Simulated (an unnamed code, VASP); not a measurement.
# MoS2 in VASP and in the unnamed code

```
CELL_PARAMETERS angstrom
3.12294 0.00000 0.00000
-1.56147 2.70455 0.00000
0.00000 0.00000 24.26000
ATOMIC_POSITIONS crystal
S 0.66667 0.33333 0.31108
S 0.66667 0.33333 0.43910
Mo 0.33333 0.66667 0.37503
```

Alike in both runs: task single point; functional LDA; k mesh 12 × 12 × 1; occupations gaussian, width 0.04 eV; no spin polarisation.

```csv
,VASP,unnamed code
version,VASP 6.6.1,unnamed code
potentials or method,"VASP PAW LDA potentials, release 64 (S, Mo_sv), cutoff 400 eV","scalar-relativistic, plane waves, PAW"
valence electrons in the cell,26,26
```

```csv
,VASP,unnamed code,unnamed code less VASP
gap on the k mesh at the Fermi level (eV),1.86,1.85,-0.007
least direct gap on the mesh (eV),1.86,1.85,-0.007
rms of the force components (eV/Å),0.018,0.021,+0.0024
```

The unnamed code warns that its potentials were made for another functional, while VASP's fit it. LDA's correlation is that of Perdew and Zunger in VASP and of Perdew and Wang (1992) in the unnamed code. The unnamed code's warnings: xc potential rough in thin density.

How long it took:

- unnamed code: 2.8 s of wall time on 2 threads of an Intel Xeon 6975P-C (Granite Rapids), started by `dft run input.yaml --threads 2 --pin off --max-ram 5120MiB --backend cpu --events-out ev --progress --plain --runs-dir out`.

Each time is that of a single run on a host shared with other jobs, which can slow it. A time includes anything else that the run computed. The unnamed code was a development build. These times show the scale of the cost.
